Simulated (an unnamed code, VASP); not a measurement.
**Two plane-wave programs on NaCa**

```xyz
2
Lattice="1.6263 0.9389 5.1800 -1.6263 0.9389 5.1800 0.0000 -1.8779 5.1800" Properties=species:S:1:pos:R:3 pbc="T T T"
Na    0.0000    0.0000    0.0000
Ca    0.0000    0.0000    7.7700
```

Alike in both runs: task relaxation of cell and atoms; functional PBE; k mesh 6 × 6 × 6; occupations gaussian, width 0.1 eV; no spin polarisation.

|  | VASP | unnamed code |
| --- | --- | --- |
| version | VASP 6.6.1 | unnamed code |
| potentials or method | VASP PAW PBE potentials, release 64 (Na_pv, Ca_sv), cutoff 500 eV | scalar-relativistic, plane waves, PAW |
| valence electrons in the cell | 17 | 19 |

```tsv
	VASP	unnamed code	unnamed code less VASP
gap on the k mesh at the Fermi level, each at its own relaxed structure (eV)	none	none	-
relaxed volume (Å³/atom)	40.55	40.92	+0.364
relaxed cell length with the largest relative difference (Å)	6.773	6.770	-0.0030
```

A gap of «none» marks a metal or a gap that the smearing closes. VASP's potentials hold 17 valence electrons a cell and the unnamed code's 19, so a difference there can come from the potentials and not from the codes.

The k mesh is coarse, so the values compare programs but aren't converged. Noted on VASP's run: the volume moved by over 15 %.

Cost of the runs:

|  | VASP | unnamed code |
| --- | --- | --- |
| wall time | not given | 15 s |
| run on | 1 core | 1 thread |
| processor | Intel Xeon 6975P-C | Arm Neoverse V2 |
| launch command | `mpirun -np 1 vasp_std > vasp.out` | `dft run input.yaml --threads 1 --pin off --max-ram 2560MiB --backend cpu --events-out ev --progress --plain --runs-dir out` |

Each time is that of a single run on a host shared with other jobs, which can slow it. The unnamed code's time covers its whole relaxation, of 9 steps. The unnamed code was a development build. These times show the scale of the cost.
